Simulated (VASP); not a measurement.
A run of VASP 6.6.1:

The input INCAR:

```
SYSTEM = CdGa15N15
PREC     = Accurate       ! precision mode
ENCUT    = 520            ! plane-wave cutoff, eV
EDIFF    = 1E-6           ! SCF threshold, eV
ISMEAR   = 0              ! smearing method
SIGMA    = 0.01           ! smearing width, eV
LREAL    = Auto         
LASPH    = .True.         ! aspherical terms in the spheres
NELM     = 120            ! most SCF steps
ALGO     = Normal         ! electronic algorithm
ISIF     = 2              ! what is computed and relaxed
LWAVE    = .False.        ! write WAVECAR
LCHARG   = .True.         ! write CHGCAR
GGA      = PE             ! functional
LELF     = .True.         ! ELF
LVHAR    = .True.       
NBANDS   = 162            ! bands
NELECT   = 280.0        
GGA_COMPAT= .False.      
ISYM     = -1
```

Contents of KPOINTS:

```
explicit points
1
Reciprocal
  0.25000000   0.25000000   0.25000000 1
```

POSCAR

```
CdGa15N15
1.0
    6.4372426888      0.0000000007      0.0000000000
   -3.2186213488      5.5748157007      0.0000000000
    0.0000000000      0.0000000000     10.4870679900
Ga N Cd
15 15 1
Direct
    0.3398794643      0.1684740211      0.2046532336
    0.1388745045      0.3519118927      0.5116091744
    0.3292647299      0.1626286308      0.7561812995
    0.1638599477      0.3385775694      0.9959530772
    0.3407698428      0.6689948910      0.2471440841
    0.1377768504      0.7838582911      0.5118501310
    0.3398372993      0.6675272022      0.7522803432
    0.1633333115      0.8282727383      0.9954823211
    0.8398238132      0.1640098543      0.2451809503
    0.8266374666      0.1604779799      0.7534751512
    0.6721070026      0.3385412715      0.9945572343
    0.8399592676      0.6762346541      0.2442606268
    0.6734691802      0.8409415782      0.5029859650
    0.8271225246      0.6638019131      0.7539073356
    0.6653319452      0.8351450789      0.9997165525
    0.1722198830      0.3385619388      0.1875358958
    0.3307560028      0.1668071932      0.9446279755
    0.1638567385      0.3301176607      0.6906992586
    0.3402589491      0.6687295082      0.4383961861
    0.1711604350      0.8307307960      0.1873680957
    0.3343946706      0.6686333541      0.9373797347
    0.1647919720      0.8305208831      0.6912653516
    0.8463368612      0.1580079085      0.4306758965
    0.6785444586      0.3398041295      0.1898723903
    0.8330475955      0.1668984982      0.9397855543
    0.6581777050      0.3278137731      0.7023508516
    0.8518080747      0.7043017554      0.4283301940
    0.6682399917      0.8345411908      0.1863286587
    0.8325438535      0.6703087777      0.9399834477
    0.6675464671      0.8327680718      0.6884303177
    0.6512400170      0.3327587826      0.4980793137
```

Potentials or basis: VASP PAW PBE potentials, release 64 (Ga_d, N, Cd).

The run is started by

```console
$ cat potpaw_PBE.64/Ga_d/POTCAR potpaw_PBE.64/N/POTCAR potpaw_PBE.64/Cd/POTCAR > POTCAR
$ mpirun -np 1 vasp_std > vasp.out
```

Hardware: 1 thread of Intel(R) Xeon(R) Platinum 8488C (Sapphire Rapids) (shared host).

Q: How long does it take, and how much memory?

A: Wall time 3.1 min on 1 thread of Intel(R) Xeon(R) Platinum 8488C (Sapphire Rapids), on a shared host, peak memory 0.44 GiB. Counts: scf iterations 20, k points 1.
